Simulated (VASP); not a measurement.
Runs of VASP 6.6.1 on GaAs. The structure is that of space group P-6m2 (No. 187), or close to it. The cells are those of the table. 

```csv
cell,gap on the mesh (eV)
"a = 4.183, b = 4.183, c = 28.000 Å, angles 90.0, 90.0, 120.0°, 2 atoms",none
"a = 3.857, b = 3.857, c = 28.000 Å, angles 90.0, 90.0, 120.0°, 2 atoms",1.44
"a = 4.118, b = 4.118, c = 28.000 Å, angles 90.0, 90.0, 120.0°, 2 atoms",none
"a = 4.248, b = 4.248, c = 28.000 Å, angles 90.0, 90.0, 120.0°, 2 atoms",none
"a = 3.792, b = 3.792, c = 28.000 Å, angles 90.0, 90.0, 120.0°, 2 atoms",(a)
```

Alike in all rows: task single point; level PBE; potentials or basis VASP PAW PBE potentials, release 64 (Ga_d, As); no spin polarisation; k mesh 9 × 9 × 1; cutoff (eV) 400; smearing gaussian 0.02 eV.

Question: Fill in the values left out.

Answer: (a) 1.92.

A k mesh can miss the band edges, and the runs leave out spin-orbit coupling on As, Ga.

A gap of «none» marks levels without a gap at the run's occupations.

Time and hardware: 5 timed runs behind this (PBE single point; inputs of 2 atoms) took 73 s to 2.3 min of wall time each (median 98 s), on one MPI rank of Intel Xeon 8481C. Launch command: `mpirun -np 1 vasp_std > vasp.out`. The hosts were shared with other jobs, which can slow a run.
